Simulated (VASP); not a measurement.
Write the native input for VASP 6.6.1 that does the following.

| Item | Value |
| --- | --- |
| Task | single point |
| Functional | PBE |
| Potentials or basis | VASP PAW PBE potentials, release 64 (Hf_pv, Cl) |
| Cutoff | 500 eV |
| k mesh | 3 × 3 × 3 |
| Occupations | gaussian, width 0.2 eV |
| Spin | no spin polarisation |
| Dipole correction | no |
| Further INCAR settings | ALGO = Normal; EDIFF = 1e-06; NBANDS = 40 |

The structure of Hf4Cl3 lies in POSCAR:

```
Hf4Cl3
1.0
    5.1097583734      0.0000000000      0.0000000000
    0.0000000000      5.1097583734      0.0000000000
    0.0000000000      0.0000000000      5.1097583734
Hf Cl
4 3
Direct
    0.0000000000      0.5000000000      0.5000000000
    0.5000000000      0.0000000000      0.5000000000
    0.5000000000      0.5000000000      0.0000000000
    0.0000000000      0.0000000000      0.0000000000
    0.5000000000      0.0000000000      0.0000000000
    0.0000000000      0.5000000000      0.0000000000
    0.0000000000      0.0000000000      0.5000000000
```

The cell was generated, and may not be a known phase.

One way to write it, as run:

INCAR

```
SYSTEM = Hf4Cl3
PREC = Accurate
ENCUT = 500
EDIFF = 1E-6
ISMEAR = 0
SIGMA = 0.2
LREAL = .False.
LASPH = .True.
NELM = 120
ALGO = Normal
ISIF = 2
LWAVE = .False.
LCHARG = .True.
GGA = PE
LELF = .True.
LVHAR = .True.
NBANDS = 40
GGA_COMPAT = .False.
```

KPOINTS

```
Automatic mesh
0
Gamma
  3 3 3
  0 0 0
```

Potentials or basis: VASP PAW PBE potentials, release 64 (Hf_pv, Cl).

Launch:

```console
$ cat potpaw_PBE.64/Hf_pv/POTCAR potpaw_PBE.64/Cl/POTCAR > POTCAR
$ mpirun -np 1 vasp_std > vasp.out
```

It gave:

- Pressure: -0.3 GPa
- Band gap on the k mesh: zero (an odd number of electrons rules out a gap without spin polarisation)

Caveat: the k points lie up to 0.41 Å⁻¹ apart, too coarse for converged energies and pressures of a metal; spin-orbit coupling is left out, which moves the levels of the heavy elements; an odd number of electrons without spin polarisation forces a metal; a magnetic or distorted state may lie lower.

Wall time 44 s on 1 thread of Intel Xeon 8481C, on a shared host, peak memory 0.24 GiB.
